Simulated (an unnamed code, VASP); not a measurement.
V3MoS8: VASP beside the unnamed code

INCAR

```
PREC = Accurate
ENCUT = 520
EDIFF = 1E-6
ISMEAR = 0
SIGMA = 0.2
LREAL = F
LASPH = T
NELM = 150
ALGO = Normal
ISIF = 2
LWAVE = F
LCHARG = F
ISPIN = 2
MAGMOM = 0.85 0.84 -0.85 0 0 0 0 0 0 0 0 0
LORBIT = 11
LMAXMIX = 4
GGA = PE
NBANDS = 66
```

Contents of KPOINTS:

```
regular mesh
0
Gamma
  6 6 1
```

Contents of POSCAR:

```
V3MoS8
1.0
    3.1819766801      0.0000000000      0.0000000000
   -1.5909883401      2.7556726392      0.0000000000
    0.0000000000      0.0000000000     27.6560477662
V Mo S
3 1 8
Direct
    0.3333333333      0.6666666667      0.0009662844
    0.6666666667      0.3333333333      0.2474062644
    0.6666666667      0.3333333333      0.7515998041
    0.3333333333      0.6666666667      0.5000253301
    0.3333333333      0.6666666667      0.1936443951
    0.3333333333      0.6666666667      0.6978148530
    0.6666666667      0.3333333333      0.9471423313
    0.6666666667      0.3333333333      0.4435131750
    0.3333333333      0.6666666667      0.3012205891
    0.3333333333      0.6666666667      0.8053964246
    0.6666666667      0.3333333333      0.0547390109
    0.6666666667      0.3333333333      0.5565315379
```

Input for the unnamed code:

```yaml
crystal:
  lattice:
    - [3.1819766801, 0.0, 0.0]
    - [-1.5909883401, 2.7556726392, 0.0]
    - [0.0, 0.0, 27.6560477662]
  atoms:
    - { symbol: V, position: [0.3333333333, 0.6666666667, 0.0009662844], spin: 0.85 }
    - { symbol: V, position: [0.6666666667, 0.3333333333, 0.2474062644], spin: 0.84 }
    - { symbol: V, position: [0.6666666667, 0.3333333333, 0.7515998041], spin: -0.85 }
    - { symbol: Mo, position: [0.3333333333, 0.6666666667, 0.5000253301] }
    - { symbol: S, position: [0.3333333333, 0.6666666667, 0.1936443951] }
    - { symbol: S, position: [0.3333333333, 0.6666666667, 0.697814853] }
    - { symbol: S, position: [0.6666666667, 0.3333333333, 0.9471423313] }
    - { symbol: S, position: [0.6666666667, 0.3333333333, 0.443513175] }
    - { symbol: S, position: [0.3333333333, 0.6666666667, 0.3012205891] }
    - { symbol: S, position: [0.3333333333, 0.6666666667, 0.8053964246] }
    - { symbol: S, position: [0.6666666667, 0.3333333333, 0.0547390109] }
    - { symbol: S, position: [0.6666666667, 0.3333333333, 0.5565315379] }
basis:
  ecutwfc: 420
kpoints:
  mp_grid: { grid: [6, 6, 1] }
hamiltonian:
  xc: pbe
scf:
  occupations: { method: gaussian, width: 0.2 }
  lower_state_search: "off"
output:
  forces: true
  stress: true
  eigenvalues: true
  populations: true
magnetization:
  spin_polarized: true
```

Alike in both runs: task single point; functional PBE; k mesh 6 × 6 × 1; occupations gaussian, width 0.2 eV; collinear spin.

```csv
,VASP,unnamed code
version,VASP 6.6.1,unnamed code
potentials or method,"VASP PAW PBE potentials, release 64 (V_sv, Mo_sv, S)","scalar-relativistic, plane waves, PAW"
plane-wave cutoff (eV),520,420
valence electrons in the cell,101,101
```

```csv
,VASP,unnamed code,unnamed code less VASP
gap on the k mesh at the Fermi level (eV),none,none,-
pressure (GPa),-0.3,-0.2,+0.09
rms of the force components (eV/Å),0.014,0.015,+0.0018
net moment per atom (μB),0.06,0.07,+0.001
size of the moment on the site where the two differ most (μB),0.76,0.67,-0.092
```

Site moments also hang on the region over which each program counts them. Atom by atom the forces differ by 0.003 eV/Å (rms over components). A gap of «none» marks a metal or a gap that the smearing closes.

The k mesh is coarse, so the values compare programs but aren't converged.

Run times:

|  | VASP | unnamed code |
| --- | --- | --- |
| wall time | not given | 14 s |
| run on | 1 core | 4 threads |
| processor | Intel Xeon Platinum 8488C (Sapphire Rapids) | Intel Xeon 6975P-C (Granite Rapids) |
| launch command | `mpirun -np 1 vasp_std > vasp.out` | `dft run input.yaml --threads 4 --pin off --max-ram 8192MiB --backend cpu --events-out ev --progress --plain --runs-dir out` |

Each run was timed once on a shared host, so it is rough. A time includes anything else that the run computed. The unnamed code was a development build. These times show the scale of the cost.
